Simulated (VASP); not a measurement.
# Si4S: relaxation of cell and atoms with PBE

Crystal: Si4S.

```
Si S
1.0
    -2.78288    2.78288    2.78288
     2.78288   -2.78288    2.78288
     2.78288    2.78288   -2.78288
Si S
4 1
Direct
  0.00000 0.00000 0.50000
  0.00000 0.50000 0.00000
  0.50000 0.00000 0.00000
  0.50000 0.50000 0.50000
  0.00000 0.00000 0.00000
```

The cell was generated, and may not be a known phase.

```json
{
 "Program": "VASP 6.6.1",
 "Task": "relaxation of cell and atoms",
 "Functional": "PBE",
 "Potentials or basis": "VASP PAW PBE potentials, release 64 (Si, S)",
 "Cutoff": "500 eV",
 "k mesh": "4 × 4 × 4",
 "Occupations": "gaussian, width 0.2 eV",
 "Spin": "no spin polarisation",
 "Dipole correction": "no",
 "Further INCAR settings": "ALGO = Normal; EDIFF = 1e-07; IBRION = 2; EDIFFG = -0.08; NSW = 36; ISIF = 3"
}
```

The relaxed volume is 18.65 Å³/atom, the relaxed cell is a = 4.948 Å, b = 4.948 Å, c = 4.948 Å, α = 109.47°, β = 109.47°, γ = 109.47° and the space group after relaxing (to 0.1 Å) is Im-3m (No. 229). The energy gained by relaxing is 24.3 meV/atom. The ionic steps are 3 and the pressure after relaxing is 0.0 GPa. The band gap on the k mesh is zero (bands 11 and 12 overlap by 1.69 eV).

The path:
| step | energy change (eV) | largest force (eV/Å) | pressure (GPa) | volume (Å³) |
| --- | --- | --- | --- | --- |
| 1 | 0.0000 | 0.0000 | 5.88 | 86.21 |
| 2 | -0.1192 | 0.0000 | -0.73 | 94.34 |
| 3 | -0.1217 | 0.0000 | 0.01 | 93.24 |

Final structure:
```
CELL_PARAMETERS angstrom
-2.85661 2.85661 2.85661
2.85661 -2.85661 2.85661
2.85661 2.85661 -2.85661
ATOMIC_POSITIONS crystal
Si 0.00000 0.00000 0.50000
Si 0.00000 0.50000 0.00000
Si 0.50000 0.00000 0.00000
Si 0.50000 0.50000 0.50000
S 0.00000 0.00000 0.00000
```

Levels at points of the mesh, in eV from the Fermi level:
```csv
k point,band 7,band 8,band 9,band 10,band 11,band 12,band 13,band 14,band 15
"(0.00, 0.00, 0.00)",-5.19,-5.19,-2.27,-2.27,-2.27,1.74,1.74,3.12,3.12
"(0.50, 0.00, 0.00)",-1.83,-1.82,-1.76,-0.67,-0.63,0.32,0.97,1.06,1.91
"(0.50, 0.50, 0.50)",-1.25,-1.25,-1.25,-1.01,-1.01,-1.01,-1.00,1.00,5.74
```

Wall time 22 s on 1 thread of Intel Xeon 8481C (shared host), peak memory 0.2 GiB.

Caveat: the k points lie up to 0.39 Å⁻¹ apart in the final cell, too coarse for converged energies and pressures of a metal.
